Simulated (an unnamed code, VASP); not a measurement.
Two plane-wave programs on Pt4C

Contents of INCAR:

```
PREC     = Accurate       # precision mode
ENCUT    = 520            # plane-wave cutoff, eV
EDIFF    = 1E-6           # SCF threshold, eV
ISMEAR   = 0              # smearing method
SIGMA    = 0.1            # smearing width, eV
LREAL    = F              # projectors in reciprocal space
LASPH    = T              # aspherical terms in the spheres
NELM     = 200            # most SCF steps
ALGO     = Normal         # electronic algorithm
ISIF     = 2              # what is computed and relaxed
LWAVE    = F              # write WAVECAR
LCHARG   = T              # write CHGCAR
ISPIN    = 2              # spin polarisation
MAGMOM   = 0 0 0 0 2      # initial moments
LORBIT   = 11             # projections on sites
LMAXMIX  = 4              # l up to which the mixer works
LDIPOL   = T            
IDIPOL   = 3            
DIPOL    = 0.5 0.5 0.333
GGA      = PS             # functional
LELF     = T              # ELF
LVHAR    = T            
LVACPOTAV= T            
NBANDS   = 34             # bands
GGA_COMPAT= F            
NELMDL   = -8
```

File KPOINTS:

```
regular mesh
0
Gamma
  10 7 1
```

The input POSCAR:

```
Pt4C
1.0
    2.7704032196      0.0000000000      0.0000000000
    0.0000000000      3.9179418064      0.0000000000
    0.0000000000      0.0000000000     21.0969749094
Pt C
4 1
Direct
    0.5000000000      0.5000000000      0.1896006426
    0.0000000000      0.0000000000      0.2552594214
    0.5000000000      0.5000000000      0.3256256435
    0.0000000000      0.0000000000      0.3837979115
    0.0000000000      0.5000000000      0.5103563405
```

Input for the unnamed code:

```yaml
crystal:
  lattice:
    - [2.7704032196, 0.0, 0.0]
    - [0.0, 3.9179418064, 0.0]
    - [0.0, 0.0, 21.0969749094]
  atoms:
    - { symbol: Pt, position: [0.5, 0.5, 0.1896006426] }
    - { symbol: Pt, position: [0.0, 0.0, 0.2552594214] }
    - { symbol: Pt, position: [0.5, 0.5, 0.3256256435] }
    - { symbol: Pt, position: [0.0, 0.0, 0.3837979115] }
    - { symbol: C, position: [0.0, 0.5, 0.5103563405], spin: 2.0 }
basis:
  ecutwfc: 420
kpoints:
  mp_grid: { grid: [10, 7, 1] }
hamiltonian:
  xc: pbesol
  pseudopotentials: { kind: paw, paw: { folder: soft_1 } }
scf:
  occupations: { method: gaussian, width: 0.1 }
output:
  forces: true
  eigenvalues: true
  populations: true
magnetization:
  spin_polarized: true
efield:
  axis: 3
  dipole_correction: true
  ramp_width: 0.04
```

Alike in both runs: task single point; functional PBEsol; k mesh 10 × 7 × 1; occupations gaussian, width 0.1 eV; collinear spin.

|  | VASP | unnamed code |
| --- | --- | --- |
| version | VASP 6.6.1 | unnamed code |
| potentials or method | VASP PAW PBE potentials, release 64 (Pt, C) | scalar-relativistic, plane waves, PAW |
| plane-wave cutoff (eV) | 520 | 420 |
| valence electrons in the cell | 44 | 76 |

```tsv
	VASP	unnamed code	unnamed code less VASP
gap on the k mesh at the Fermi level (eV)	none	none	-
rms of the force components (eV/Å)	0.540	0.542	+0.0023
net moment per atom (μB)	0.16	0.17	+0.006
size of the moment on the site where the two differ most (μB)	0.64	1.06	+0.427
work function, face that differs most (eV)	5.60	5.60	0.000
```

VASP's potentials were made for PBE, not for PBEsol, and the unnamed code warns of the same on its side. Site moments also hang on the region over which each program counts them. Atom by atom the forces differ by 0.008 eV/Å (rms over components). A gap of «none» marks a metal or a gap that the smearing closes. VASP's potentials hold 44 valence electrons a cell and the unnamed code's 76, so a difference there can come from the potentials and not from the codes.

Neither program's run includes spin-orbit coupling.

Cost of the runs:

|  | unnamed code | VASP |
| --- | --- | --- |
| wall time | 69 s | not given |
| run on | 1 thread | 1 core |
| processor | Arm Neoverse V2 | Intel Xeon Platinum 8259CL (Skylake/Cascade Lake) |
| launch command | `dft run input.yaml --threads 1 --pin off --max-ram 3072MiB --backend cpu --events-out ev --progress --plain --runs-dir out` | `mpirun -np 1 vasp_std > vasp.out` |

Each time is that of a single run on a shared host, so it is rough. A run may also have computed things that aren't shown. The unnamed code was a development build.
